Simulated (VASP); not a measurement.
Set up this calculation in VASP 6.6.1, as the native input.

| Property | Result |
| --- | --- |
| Task | electric field gradients |
| Functional | PBEsol |
| Potentials or basis | VASP PAW PBE potentials, release 64 (Al, Ru_pv) |
| Cutoff | 400 eV |
| k mesh | 16 × 16 × 16 |
| Occupations | fermi-dirac, width 0.05 eV |
| Spin | no spin polarisation |
| Dipole correction | no |
| Further INCAR settings | ALGO = Normal; EDIFF = 1e-08; NBANDS = 16 |

The structure of AlRu lies in POSCAR:

```
AlRu
1.0
    2.9916000000      0.0000000000      0.0000000000
    0.0000000000      2.9916000000      0.0000000000
    0.0000000000      0.0000000000      2.9916000000
Al Ru
1 1
Direct
    0.0000000000      0.0000000000      0.0000000000
    0.5000000000      0.5000000000      0.5000000000
```

These files were run (other wordings do the same):

INCAR

```
PREC = Accurate
ENCUT = 400
EDIFF = 1E-8
ISMEAR = -1
SIGMA = 0.05
LREAL = F
LASPH = T
NELM = 120
ALGO = Normal
ISIF = 2
LWAVE = F
LCHARG = F
GGA = PS
LEFG = T
NBANDS = 16
GGA_COMPAT = F
```

KPOINTS

```
Automatic mesh
0
Gamma
  16 16 16
```

Potentials or basis: VASP PAW PBE potentials, release 64 (Al, Ru_pv).

Run with:

```sh
$ cat potpaw_PBE.64/Al/POTCAR potpaw_PBE.64/Ru_pv/POTCAR > POTCAR
$ mpirun -np 1 vasp_std > vasp.out
```

Results of the run:

| Item | Value |
| --- | --- |
| Pressure | -3.6 GPa |
| Band gap on the k mesh | zero (an odd number of electrons rules out a gap without spin polarisation) |
| Largest electric field gradient by atom | under 0.05 V/Å² on every atom |

Caveat: the cell stands under tension; the PAW data sets were made with another functional, which shifts forces and pressure a little.

It took 33 s on 1 thread of Intel(R) Xeon(R) Processor (Emerald Rapids), on a shared host, peak memory 0.16 GiB.
